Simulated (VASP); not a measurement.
Write the native input for VASP 6.6.1 that does the following.

```
Task                   : single point
Functional             : PBEsol
Potentials or basis    : VASP PAW PBE potentials, release 64 (Th, Br)
Cutoff                 : 520 eV
k mesh                 : 8 × 8 × 8
Occupations            : gaussian, width 0.05 eV
Spin                   : no spin polarisation
Dipole correction      : no
Further INCAR settings : ALGO = Normal; EDIFF = 1e-07; NBANDS = 20
```

The structure of ThBr2 lies in POSCAR:

```
ThBr2
1.0
    0.0000000000      3.5010267721      3.5010267721
    3.5010267721      0.0000000000      3.5010267721
    3.5010267721      3.5010267721      0.0000000000
Th Br
1 2
Direct
    0.0000000000      0.0000000000      0.0000000000
    0.2500000000      0.2500000000      0.2500000000
    0.7500000000      0.7500000000      0.7500000000
```

One way to write it, as run:

INCAR

```
  PREC = Accurate
  ENCUT = 520
  EDIFF = 1E-7
  ISMEAR = 0
  SIGMA = 0.05
  LREAL = False
  LASPH = True
  NELM = 80
  ALGO = Normal
  ISIF = 2
  LWAVE = False
  LCHARG = True
  GGA = PS
  LELF = True
  LVHAR = True
  NBANDS = 20
```

KPOINTS

```
regular mesh
0
Gamma
  8 8 8
```

Potentials or basis: VASP PAW PBE potentials, release 64 (Th, Br).

Launch:

```bash
$ cat potpaw_PBE.64/Th/POTCAR potpaw_PBE.64/Br/POTCAR > POTCAR
$ mpirun -np 1 vasp_std > vasp.out
```

It gave:

```
Pressure               : -0.1 GPa
Band gap on the k mesh : zero (bands 13 and 14 overlap by 0.75 eV)
```

Caveat: the PAW data sets were made with another functional, which shifts forces and pressure a little; spin-orbit coupling is left out, which moves the levels of the heavy elements.

Wall time 52 s on 1 thread of AMD EPYC 9R14 (Zen 4), on a shared host, peak memory 0.24 GiB.
